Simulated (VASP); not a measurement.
Runs of VASP 6.6.1 on Ti. The structure is that of space group Fm-3m (No. 225), or close to it. The cells are those of the table. 

```tsv
task	level	potentials or basis	spin	cell	cutoff (eV)	gap on the mesh (eV)	pressure (GPa)
relaxation of cell and atoms	PBE	VASP PAW PBE potentials, release 64 (Ti_sv)	off	relaxed from a = 2.800 Å, angles 60.0°, 1 atom	500	none	0.0
electric field gradients	r2SCAN	VASP PAW PBE potentials, release 64 (Ti_sv)	off	a = 2.908 Å, angles 60.0°, 1 atom	440	none	-0.1
electric field gradients	PBE	VASP PAW PBE potentials, release 64 (Ti_sv)	non-collinear, zero start, SOC	a = 2.908 Å, angles 60.0°, 1 atom	400	-	-1.0
single point	LDA	VASP PAW LDA potentials, release 64 (Ti_sv)	off	a = 2.908 Å, angles 60.0°, 1 atom	500	none	-8.8
electric field gradients	LDA	VASP PAW LDA potentials, release 64 (Ti_sv)	off	a = 2.908 Å, angles 60.0°, 1 atom	400	none	(a)
```

Alike in all rows: k mesh 14 × 14 × 14; smearing fermi-dirac 0.05 eV.

Fill in the values left out.

(a) -9.4.

Caveats: the PAW data sets were made with another functional, which shifts forces and pressure a little (some runs).

A gap of «none» marks levels without a gap at the run's occupations.

Time and hardware: 5 timed runs behind this took 13 to 73 s of wall time each (median 50 s), on one MPI rank of Intel Xeon 6975P-C. For example: LDA single point, 13 s; PBE cell relaxation, 71 s. Launch command of the longest: `mpirun -np 1 vasp_ncl > vasp.out`. This isn't a like-for-like benchmark. The hosts were shared with other jobs.
